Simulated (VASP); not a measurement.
Wanted: the native input for a VASP 6.6.1 run.

| Property | Result |
| --- | --- |
| Task | single point |
| Functional | revPBE |
| Potentials or basis | VASP PAW PBE potentials, release 64 (H, Pb_d, N, O) |
| Cutoff | 520 eV |
| k mesh | 5 × 4 × 4 |
| Occupations | fermi-dirac, width 0.05 eV |
| Spin | no spin polarisation |
| Dipole correction | no |
| Further INCAR settings | ALGO = Normal; EDIFF = 1e-06; NBANDS = 31 |

The structure of HPbNO4 lies in POSCAR:

```
HPbNO4
1.0
    3.9754805594      0.1214624027      0.1583318610
   -0.2953689437      5.6267328875      0.2199500529
   -0.3912326509     -1.9041749435      5.9617835069
H Pb N O
1 1 1 4
Direct
    0.1104665370      0.6583641626      0.5304156848
    0.6385952682      0.5224065399      0.1609014338
    0.9063475105      0.9624857747      0.9609298975
    0.0022237672      0.1372753124      0.8857208697
    0.7242024742      0.0043934451      0.1311070720
   -0.0135288573      0.7431292898      0.8706306777
    0.1278933002      0.5905454756      0.3709543645
```

One way to write it, as run:

INCAR

```
PREC = Accurate ; ENCUT = 520
EDIFF = 1E-6 ; ISMEAR = -1
SIGMA = 0.05 ; LREAL = False
LASPH = True ; NELM = 100
ALGO = Normal ; ISIF = 2
LWAVE = False ; LCHARG = False
GGA = RE ; NBANDS = 31
```

KPOINTS

```
regular mesh
0
Gamma
  5 4 4
```

Potentials or basis: VASP PAW PBE potentials, release 64 (H, Pb_d, N, O).

Launch:

```console
$ cat potpaw_PBE.64/H/POTCAR potpaw_PBE.64/Pb_d/POTCAR potpaw_PBE.64/N/POTCAR potpaw_PBE.64/O/POTCAR > POTCAR
$ mpirun -np 1 vasp_std > vasp.out
```

Results of the run:

* Pressure: 0.4 GPa
* Largest force: 0.398 eV/Å
* Band gap on the k mesh: 3.22 eV (least direct gap 3.42 eV)

Caveat: the standard files for N, O and F lose accuracy on very short bonds; the PAW data sets were made with another functional, which shifts forces and pressure a little; spin-orbit coupling is left out, which moves the levels of the heavy elements.

Wall time 3.1 min on 1 thread of Intel Xeon 8481C (shared host), peak memory 0.34 GiB.
